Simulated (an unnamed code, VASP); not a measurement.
# Zr3TiN4: VASP beside the unnamed code

```
Zr Ti N
1.0
     4.52728    0.00000    0.00000
     0.00000    4.52728    0.00000
     0.00000    0.00000    4.52728
Zr Ti N
3 1 4
Direct
  0.00000 0.00000 0.50000
  0.50000 0.00000 0.00000
  0.00000 0.50000 0.00000
  0.50000 0.50000 0.50000
  0.50000 0.50000 0.00000
  0.00000 0.50000 0.50000
  0.50000 0.00000 0.50000
  0.00000 0.00000 0.00000
```

Alike in both runs: task single point; functional r2SCAN; k mesh 8 × 8 × 8; occupations gaussian, width 0.1 eV; no spin polarisation.

|  | VASP | unnamed code |
| --- | --- | --- |
| version | VASP 6.6.1 | unnamed code |
| potentials or method | VASP PAW PBE potentials, release 64 (Zr_sv, Ti_sv, N) | scalar-relativistic, plane waves, PAW |
| plane-wave cutoff (eV) | 520 | 500 |
| valence electrons in the cell | 68 | 68 |

|  | VASP | unnamed code | unnamed code less VASP |
| --- | --- | --- | --- |
| gap on the k mesh at the Fermi level (eV) | none | none | - |
| pressure (GPa) | -1.2 | -1.7 | -0.46 |

VASP's potentials were made for PBE, not for r2SCAN. A gap of «none» marks a metal or a gap that the smearing closes.

Cost of the runs:

- unnamed code: 32 s of wall time on 4 threads of an Arm Neoverse V1, started by `dft run input.yaml --threads 4 --pin off --max-ram 8192MiB --backend cpu --events-out ev --progress --plain --runs-dir out`.

Each time is that of a single run on a host shared with other jobs, which can slow it. A run may also have computed things that aren't shown. The unnamed code was a development build.
